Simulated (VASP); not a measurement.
# PtS2 (P-3m1) in VASP: further runs

Aim: see how the results for PtS2 move with the level of theory and the settings. Levels: PBE-based screened hybrid with 15 % exact exchange, PBE-based screened hybrid with 30 % exact exchange. Tasks: single point.

Everything below comes from runs of VASP 6.6.1. Logs are shortened: lines on timing, memory, paths and dates and some standing lists are left out, and cuts for length are marked.

### 1 The cell of the first run

Symmetry: P-3m1, No. 164, trigonal system. Conventional cell: a = 3.553 Å, b = 3.553 Å, c = 5.123 Å, α = 90.00°, β = 90.00°, γ = 120.00°. Within 3.2 Å of Pt (site symmetry -3m) lie 6 S at 2.39 Å. S (site symmetry 3m) has 3 Pt at 2.39 Å and 3 S at 3.20 Å within 3.2 Å.

### 2 Single point, PBE-based screened hybrid with 15 % exact exchange

POSCAR reads:

```
PtS2
1.0
    3.5526415803      0.0000000000      0.0000000000
   -1.7763207902      3.0766778591      0.0000000000
    0.0000000000      0.0000000000      5.1227110450
Pt S
1 2
Direct
    0.0000000000      0.0000000000      0.0000000000
    0.3333333333      0.6666666667      0.2392599773
    0.6666666667      0.3333333333      0.7607400227
```

INCAR.step1 reads:

```
ALGO = Normal
EDIFF = 1E-5
ENCUT = 520
GGA = PE
ISIF = 2
ISMEAR = 0
LASPH = True
LREAL = False
LWAVE = True
NBANDS = 18
NELM = 60
PREC = Accurate
SIGMA = 0.01
```

INCAR.step2 reads:

```
AEXX = 0.15
ALGO = Normal
EDIFF = 1E-7
ENCUT = 520
GGA = PE
HFSCREEN = 0.3
ISIF = 2
ISMEAR = 0
ISTART = 1
LASPH = True
LCHARG = True
LELF = True
LHFCALC = True
LREAL = False
LVHAR = True
LWAVE = False
NBANDS = 18
NELM = 60
PREC = Accurate
PRECFOCK = Normal
SIGMA = 0.01
```

KPOINTS reads:

```
k-points
0
Gamma
  6 6 2
```

Potentials or basis: VASP PAW PBE potentials, release 64 (Pt, S).

Run with:

```console
> cat potpaw_PBE.64/Pt/POTCAR potpaw_PBE.64/S/POTCAR > POTCAR
> cp INCAR.step1 INCAR
> mpirun -np 1 vasp_std > vasp.out
> cp INCAR.step2 INCAR
> mpirun -np 1 vasp_std > vasp.out
```

OUTCAR:

```text
AEXX = 0.15
   EDIFF = 1E-7
   ENCUT = 520
   GGA = PE
   HFSCREEN = 0.3
   ISIF = 2
   ISMEAR = 0
   ISTART = 1
   LASPH = True
   LHFCALC = True
   LREAL = False
   NELM = 60
   PREC = Accurate
   PRECFOCK = Normal

 ion  position               nearest neighbor table
   1  0.000  0.000  0.000-   2 2.39   3 2.39   3 2.39   2 2.39   3 2.39   2 2.39
   2  0.333  0.667  0.239-   1 2.39   1 2.39   1 2.39
   3  0.667  0.333  0.761-   1 2.39   1 2.39   1 2.39

  LATTYP: Found a hexagonal cell.
 ALAT       =     3.5526415803
 C/A-ratio  =     1.4419442348

  Lattice vectors:

 A1 = (   3.5526415803,   0.0000000000,   0.0000000000)
 A2 = (  -1.7763207902,   3.0766778591,   0.0000000000)
 A3 = (   0.0000000000,   0.0000000000,   5.1227110450)

Analysis of symmetry for initial positions (statically):
=====================================================================
 Subroutine PRICEL returns:
 Original cell was already a primitive cell.

 Routine SETGRP: Setting up the symmetry group for a
 hexagonal supercell.

 Subroutine GETGRP returns: Found 12 space group operations
 (whereof 12 operations were pure point group operations)
 out of a pool of 24 trial point group operations.

The static configuration has the point symmetry D_3d.

Analysis of symmetry for dynamics (positions and initial velocities):
=====================================================================
 Subroutine PRICEL returns:
 Original cell was already a primitive cell.

 Routine SETGRP: Setting up the symmetry group for a
 hexagonal supercell.

 Subroutine GETGRP returns: Found 12 space group operations
 (whereof 12 operations were pure point group operations)
 out of a pool of 24 trial point group operations.

The dynamic configuration has the point symmetry D_3d.

 Subroutine INISYM returns: Found 12 space group operations
 (whereof 12 operations are pure point group operations),
 and found     1 'primitive' translations

----------------------------------------------------------------------------------------

                                     Primitive cell

  volume of cell :      55.9929

  direct lattice vectors                    reciprocal lattice vectors
     3.552641580  0.000000000  0.000000000     0.281480689  0.162512952  0.000000000
    -1.776320790  3.076677859  0.000000000     0.000000000  0.325025903  0.000000000
     0.000000000  0.000000000  5.122711045     0.000000000  0.000000000  0.195209137

  length of vectors
     3.552641580  3.552641580  5.122711045     0.325025903  0.325025903  0.195209137

  position of ions in fractional coordinates (direct lattice)
     0.000000000  0.000000000  0.000000000
     0.333333333  0.666666667  0.239259977
     0.666666667  0.333333333  0.760740023

  ion indices of the primitive-cell ions
   primitive index   ion index
                 1           1
                 2           2
                 3           3

----------------------------------------------------------------------------------------

 KPOINTS: k-points

Automatic generation of k-mesh.
 Grid dimensions read from file:
 generate k-points for:    6    6    2

 Generating k-lattice:

  Cartesian coordinates                     Fractional coordinates (reciprocal lattice)
     0.046913448  0.027085492  0.000000000     0.166666667  0.000000000  0.000000000
     0.000000000  0.054170984  0.000000000     0.000000000  0.166666667  0.000000000
     0.000000000  0.000000000  0.097604568     0.000000000  0.000000000  0.500000000

  Length of vectors
     0.054170984  0.054170984  0.097604568

  Shift w.r.t. Gamma in fractional coordinates (k-lattice)
     0.000000000  0.000000000  0.000000000

 Subroutine IBZKPT returns following result:
 ===========================================

 Found     14 irreducible k-points:

 Following reciprocal coordinates:
            Coordinates               Weight
  0.000000  0.000000  0.000000      1.000000
  0.166667 -0.000000  0.000000      6.000000
  0.333333 -0.000000  0.000000      6.000000
  0.500000  0.000000  0.000000      3.000000
  0.166667  0.166667  0.000000      6.000000
  0.333333  0.166667  0.000000     12.000000
  0.333333  0.333333  0.000000      2.000000
  0.000000  0.000000  0.500000      1.000000
  0.166667 -0.000000  0.500000      6.000000
  0.333333 -0.000000  0.500000      6.000000
  0.500000  0.000000  0.500000      3.000000
  0.166667  0.166667  0.500000      6.000000
  0.333333  0.166667  0.500000     12.000000
  0.333333  0.333333  0.500000      2.000000
   k-points           NKPTS =     14   k-points in BZ     NKDIM =     72   number of bands    NBANDS=     18
   number of dos      NEDOS =    301   number of ions     NIONS =      3
   total plane-waves  NPLWV =  31360
   dimension x,y,z NGX =    28 NGY =   28 NGZ =   40
   dimension x,y,z NGXF=    56 NGYF=   56 NGZF=   80
   ions per type =               1   2
   NGX,Y,Z   is equivalent  to a cutoff of  13.10, 13.10, 12.98 a.u.
   NGXF,Y,Z  is equivalent  to a cutoff of  26.21, 26.21, 25.96 a.u.
 SYSTEM =  unknown system
   PREC   = accura    normal or accurate (medium, high low for compatibility)
   ISTART =      1    job   : 0-new  1-cont  2-samecut
   ICHARG =      0    charge: 1-file 2-atom 10-const
   ISPIN  =      1    spin polarized calculation?
   LNONCOLLINEAR =      F non collinear calculations
   LSORBIT =      F    spin-orbit coupling
   LASPH  =      T    aspherical Exc in radial PAW
   ENCUT  =  520.0 eV  38.22 Ry    6.18 a.u.   6.61  6.61  9.52*2*pi/ulx,y,z
   NELM   =     60;   NELMIN=  2; NELMDL=  0     # of ELM steps
   EDIFF  = 0.1E-06   stopping-criterion for ELM
   LREAL  =      F    real-space projection
   EDIFFG = 0.1E-05   stopping-criterion for IOM
   NSW    =      0    number of steps for IOM
   IBRION =     -1    ionic relax: 0-MD 1-quasi-New 2-CG
   NFREE  =      0    steps in history (QN), initial steepest desc. (CG)
   ISIF   =      2    stress and relaxation
   ISYM   =      3    0-nonsym 1-usesym 2-fastsym
   POTIM  = 0.5000    time-step for ionic-motion
   TEBEG  =    0.0;   TEEND  =   0.0 temperature during run
   PSTRESS=    0.0 pullay stress
   NELECT =      22.0000    total number of electrons
   NUPDOWN=      -1.0000    fix difference up-down
   EMIN   =  10.00;   EMAX   =-10.00  energy-range for DOS
   EFERMI =   0.00;   METHOD = LEGACY
   ISMEAR =     0;   SIGMA  =   0.01  broadening in eV -4-tet -1-fermi 0-gaus
   EFERMI_NEDOS =   21; number of points for ismear=-14 and -15
   IALGO  =     38    algorithm
   IMIX   =      1    mixing-type and parameters
     AMIX     =   0.40;   BMIX     =  1.00
     AMIX_MAG =   1.60;   BMIX_MAG =  1.00
  volume/ion in A,a.u.               =      18.66       125.95
  Fermi-wavevector in a.u.,A,eV,Ry     =   1.199052  2.265879 19.561441  1.437725
  Thomas-Fermi vector in A             =   2.334925
   LORBIT       =      0    0 simple, 1 ext, 2 COOP (PROOUT), +10 PAW based schemes
   GGA     = PE    functional components
   LHFCALC =     T    Hartree Fock is set to
   PRECFOCK=normal    Normal, Fast or Accurate (Low or Medium for compatibility)
   ENCUT4O =  -1.0   cutoff for four orbital integrals eV
   NKREDX  =     1    reduce k-point grid by
   NKREDY  =     1    reduce k-point grid by
   NKREDZ  =     1    reduce k-point grid by
   AEXX    =    0.1500 exact exchange contribution
   HFSCREEN=    0.3000 screening length (either q_TF or 0.3 A-1)
   HFSCREENC=   0.3000 screening length for correlation (either q_TF or 0.3 A-1)
   ENCUTFOCK=  -1.0 apply spherical cutoff to Coloumb kernel
   IVDW    =     0    specifies the selected vdW correction
   LEPSILON=     F    determine dielectric tensor
   LRPA    =     F    only Hartree local field effects (RPA)
 non-spin polarized calculation
 Gauss-broadening in eV      SIGMA  =   0.01
  energy-cutoff  :      520.00
  volume of cell :       55.99
 maximum number of plane-waves:      1536
 NGX is ok and might be reduce to    28

 number of electron      21.9999996 magnetization

 Free energy of the ion-electron system (eV)
  ---------------------------------------------------
  ext. energy  EPLUGINS =         0.00000000
  ---------------------------------------------------
  free energy    TOTEN  =       -16.96806988 eV

  energy without entropy =      -16.96806988  energy(sigma->0) =      -16.96806988

 E-fermi :   6.3452     XC(G=0):  -9.5104

 val. band max:        6.2333186511   @ k =   0.0000   0.0000   0.0000
 cond. band min:       7.3199252104   @ k =   0.3333   0.3333   0.0000
 fundamental gap:      1.0866065593
 Fermi energy:         6.3451977541

 k-point     1 :       0.0000    0.0000    0.0000
  band No.  band energies     occupation
      1      -9.7860      2.00000
      2      -6.8224      2.00000
      3      -1.0540      2.00000
      4      -0.6165      2.00000
      5      -0.6165      2.00000
      6       2.0531      2.00000
[... 10 lines left out ...]
     17      14.7993      0.00000
     18      19.2313      0.00000

 k-point     2 :       0.1667   -0.0000    0.0000
  band No.  band energies     occupation
      1      -9.4256      2.00000
      2      -6.9821      2.00000
      3      -0.6919      2.00000
      4      -0.3851      2.00000
      5      -0.3798      2.00000
      6       1.5538      2.00000
[... 10 lines left out ...]
     17      15.7896      0.00000
     18      16.7453      0.00000

 k-point     3 :       0.3333   -0.0000    0.0000
  band No.  band energies     occupation
      1      -8.5298      2.00000
      2      -7.3072      2.00000
      3      -0.6015      2.00000
      4       0.0037      2.00000
      5       0.4407      2.00000
      6       0.7026      2.00000
[... 10 lines left out ...]
     17      15.5266      0.00000
     18      16.3110      0.00000

 k-point     4 :       0.5000    0.0000    0.0000
  band No.  band energies     occupation
      1      -7.8166      2.00000
      2      -7.5996      2.00000
      3      -1.3927      2.00000
      4       0.0877      2.00000
      5       0.7191      2.00000
      6       1.8209      2.00000
[... 165 lines left out ...]
      4      -0.2870      2.00000
      5       0.5377      2.00000
      6       1.2246      2.00000
[... 10 lines left out ...]
     17      15.7487      0.00000
     18      16.0665      0.00000

 k-point    13 :       0.3333    0.1667    0.5000
  band No.  band energies     occupation
      1      -7.8316      2.00000
      2      -7.5373      2.00000
      3      -1.1019      2.00000
      4      -0.2885      2.00000
      5       0.6138      2.00000
      6       1.3978      2.00000
[... 10 lines left out ...]
     17      15.6968      0.00000
     18      17.1658      0.00000

 k-point    14 :       0.3333    0.3333    0.5000
  band No.  band energies     occupation
      1      -7.5573      2.00000
      2      -7.5573      2.00000
      3      -0.3747      2.00000
      4      -0.3747      2.00000
      5      -0.1662      2.00000
      6       1.7018      2.00000
[... 10 lines left out ...]
     17      14.7309      0.00000
     18      17.4135      0.00000

------------------------ aborting loop because EDIFF is reached ----------------------------------------

  FORCE on cell =-STRESS in cart. coord.  units (eV):
  Direction    XX          YY          ZZ          XY          YZ          ZX
  --------------------------------------------------------------------------------------
  -------------------------------------------------------------------------------------
  Total        0.2297020      0.2297020      0.3214016     -0.0000000     -0.0000000      0.0000000
  in kB        6.5726752      6.5726752      9.1965581     -0.0000000     -0.0000000      0.0000000
  external PRESSURE =       7.4473028 kB  Pullay stress =       0.0000000 kB

 VOLUME and BASIS-vectors are now :
 -----------------------------------------------------------------------------
  energy-cutoff  :      520.00
  volume of cell :       55.99
      direct lattice vectors                 reciprocal lattice vectors
     3.552641580  0.000000000  0.000000000     0.281480689  0.162512952  0.000000000
    -1.776320790  3.076677859  0.000000000     0.000000000  0.325025903  0.000000000
     0.000000000  0.000000000  5.122711045     0.000000000  0.000000000  0.195209137

 POSITION                                       TOTAL-FORCE (eV/Angst)
 -----------------------------------------------------------------------------------
      0.00000      0.00000      0.00000        -0.000000      0.000000      0.000000
     -0.00000      2.05112      1.22566        -0.000000      0.000000     -0.201820
      1.77632      1.02556      3.89705         0.000000      0.000000      0.201820
 -----------------------------------------------------------------------------------
    total drift:                               -0.000000     -0.000000     -0.000000

  FREE ENERGIE OF THE ION-ELECTRON SYSTEM (eV)
  ---------------------------------------------------
  free  energy   TOTEN  =       -16.9680698775 eV

  energy  without entropy=      -16.9680698775  energy(sigma->0) =      -16.96806988
```

Wall time 41 min (1 thread of AMD EPYC, shared host); peak memory 0.26 GiB.

Results:

```yaml
Free_energy: -16.9681 eV
Pressure: 0.7 GPa
Largest_force: 0.202 eV/Å
Band_gap_on_the_k_mesh: 1.09 eV (least direct gap 1.89 eV)
```

Forces on the atoms (eV/Å):
```
Pt   0.000  0.000  0.000
S    0.000  0.000 -0.202
S    0.000  0.000  0.202
```

Stress tensor (GPa, compression positive):
```
0.66 0.00 0.00
0.00 0.66 0.00
0.00 0.00 0.92
```

Caveat: the k points lie up to 0.61 Å⁻¹ apart; the PAW data sets were made with another functional, which shifts forces and pressure a little; spin-orbit coupling is left out, which moves the levels of the heavy elements. A k mesh can miss the band edges.

### 3 Single point, PBE-based screened hybrid with 30 % exact exchange

POSCAR is that of step 2.

INCAR.step1 reads:

```
SYSTEM = PtS2
PREC = Accurate
ENCUT = 520
EDIFF = 1E-5
ISMEAR = 0
SIGMA = 0.01
LREAL = .False.
LASPH = .True.
NELM = 60
ALGO = Normal
ISIF = 2
LWAVE = .True.
GGA = PE
NBANDS = 18
```

INCAR.step2 reads:

```
SYSTEM = PtS2
PREC = Accurate
ENCUT = 520
EDIFF = 1E-7
ISMEAR = 0
SIGMA = 0.01
LREAL = .False.
LASPH = .True.
NELM = 60
ALGO = Normal
ISIF = 2
LWAVE = .False.
LCHARG = .True.
GGA = PE
LHFCALC = .True.
AEXX = 0.3
HFSCREEN = 0.1
PRECFOCK = Normal
LELF = .True.
LVHAR = .True.
ISTART = 1
NBANDS = 18
```

KPOINTS reads:

```
Automatic mesh
0
Gamma
  6 6 2
  0 0 0
```

Potentials or basis: VASP PAW PBE potentials, release 64 (Pt, S).

Run with:

```console
> cat potpaw_PBE.64/Pt/POTCAR potpaw_PBE.64/S/POTCAR > POTCAR
> cp INCAR.step1 INCAR
> mpirun -np 1 vasp_std > vasp.out
> cp INCAR.step2 INCAR
> mpirun -np 1 vasp_std > vasp.out
```

OUTCAR:

```text
SYSTEM = PtS2
   PREC = Accurate
   ENCUT = 520
   EDIFF = 1E-7
   ISMEAR = 0
   LREAL = .False.
   LASPH = .True.
   NELM = 60
   ISIF = 2
   GGA = PE
   LHFCALC = .True.
   AEXX = 0.3
   HFSCREEN = 0.1
   PRECFOCK = Normal
   ISTART = 1

 ion  position               nearest neighbor table
   1  0.000  0.000  0.000-   2 2.39   3 2.39   3 2.39   2 2.39   3 2.39   2 2.39
   2  0.333  0.667  0.239-   1 2.39   1 2.39   1 2.39
   3  0.667  0.333  0.761-   1 2.39   1 2.39   1 2.39

[... 486 lines left out ...]

  FORCE on cell =-STRESS in cart. coord.  units (eV):
  Direction    XX          YY          ZZ          XY          YZ          ZX
  --------------------------------------------------------------------------------------
  -------------------------------------------------------------------------------------
  Total       -1.1985649     -1.1985649     -0.3691412      0.0000000      0.0000000      0.0000000
  in kB      -34.2956362    -34.2956362    -10.5625758      0.0000000      0.0000000      0.0000000
  external PRESSURE =     -26.3846160 kB  Pullay stress =       0.0000000 kB

 VOLUME and BASIS-vectors are now :
 -----------------------------------------------------------------------------
  energy-cutoff  :      520.00
  volume of cell :       55.99
      direct lattice vectors                 reciprocal lattice vectors
     3.552641580  0.000000000  0.000000000     0.281480689  0.162512952  0.000000000
    -1.776320790  3.076677859  0.000000000     0.000000000  0.325025903  0.000000000
     0.000000000  0.000000000  5.122711045     0.000000000  0.000000000  0.195209137

 POSITION                                       TOTAL-FORCE (eV/Angst)
 -----------------------------------------------------------------------------------
      0.00000      0.00000      0.00000         0.000000      0.000000     -0.000000
     -0.00000      2.05112      1.22566        -0.000000      0.000000     -0.513580
      1.77632      1.02556      3.89705        -0.000000      0.000000      0.513580
 -----------------------------------------------------------------------------------
    total drift:                               -0.000000      0.000000      0.000000

  FREE ENERGIE OF THE ION-ELECTRON SYSTEM (eV)
  ---------------------------------------------------
  free  energy   TOTEN  =       -20.2832578608 eV

  energy  without entropy=      -20.2832578608  energy(sigma->0) =      -20.28325786
```

OUTCAR.step1:

```text
SYSTEM = PtS2
   PREC = Accurate
   ENCUT = 520
   EDIFF = 1E-5
   ISMEAR = 0
   LREAL = .False.
   LASPH = .True.
   NELM = 60
[... 506 lines left out ...]
      0.00000      0.00000      0.00000         0.000000      0.000000      0.000000
     -0.00000      2.05112      1.22566         0.000000     -0.000000      0.038647
      1.77632      1.02556      3.89705        -0.000000      0.000000     -0.038647
 -----------------------------------------------------------------------------------
    total drift:                                0.000000     -0.000000      0.000000

  FREE ENERGIE OF THE ION-ELECTRON SYSTEM (eV)
  ---------------------------------------------------
  free  energy   TOTEN  =       -15.3932049683 eV

  energy  without entropy=      -15.3932049683  energy(sigma->0) =      -15.39320497
```

OSZICAR.step1:

```text
N       E                     dE             d eps       ncg     rms          rms(c)
DAV:   1     0.110602040161E+03    0.11060E+03   -0.10357E+04   512   0.109E+03
DAV:   2    -0.111653741743E+02   -0.12177E+03   -0.11742E+03   624   0.220E+02
DAV:   3    -0.166835321925E+02   -0.55182E+01   -0.54811E+01   658   0.471E+01
DAV:   4    -0.167403343476E+02   -0.56802E-01   -0.56763E-01   640   0.521E+00
DAV:   5    -0.167413087227E+02   -0.97438E-03   -0.97425E-03   636   0.670E-01    0.179E+01
DAV:   6    -0.156602864047E+02    0.10810E+01   -0.61863E+00   526   0.237E+01    0.119E+01
DAV:   7    -0.154111800094E+02    0.24911E+00   -0.12038E+00   528   0.107E+01    0.583E+00
DAV:   8    -0.153962634760E+02    0.14917E-01   -0.62095E-02   560   0.170E+00    0.118E+00
DAV:   9    -0.153929365251E+02    0.33270E-02   -0.91833E-03   580   0.966E-01    0.214E-01
DAV:  10    -0.153931440543E+02   -0.20753E-03   -0.13839E-03   634   0.235E-01    0.926E-02
DAV:  11    -0.153932023460E+02   -0.58292E-04   -0.64887E-05   576   0.647E-02    0.471E-02
DAV:  12    -0.153932049683E+02   -0.26224E-05   -0.11225E-05   472   0.297E-02
   1 F= -.15393205E+02 E0= -.15393205E+02  d E =-.348799E-38
```

Wall time 39 min (1 thread of AMD EPYC, shared host); peak memory 0.26 GiB.

Results:

| Item | Value |
| --- | --- |
| Free energy | -20.2833 eV |
| Pressure | -2.6 GPa |
| Largest force | 0.514 eV/Å |
| Band gap on the k mesh | 1.88 eV (least direct gap 2.85 eV) |

Forces in eV/Å, atoms in the order of the input:
```
Pt   0.000  0.000  0.000
S    0.000  0.000 -0.514
S    0.000  0.000  0.514
```

Caveat: the k points lie up to 0.61 Å⁻¹ apart; the PAW data sets were made with another functional, which shifts forces and pressure a little; spin-orbit coupling is left out, which moves the levels of the heavy elements.
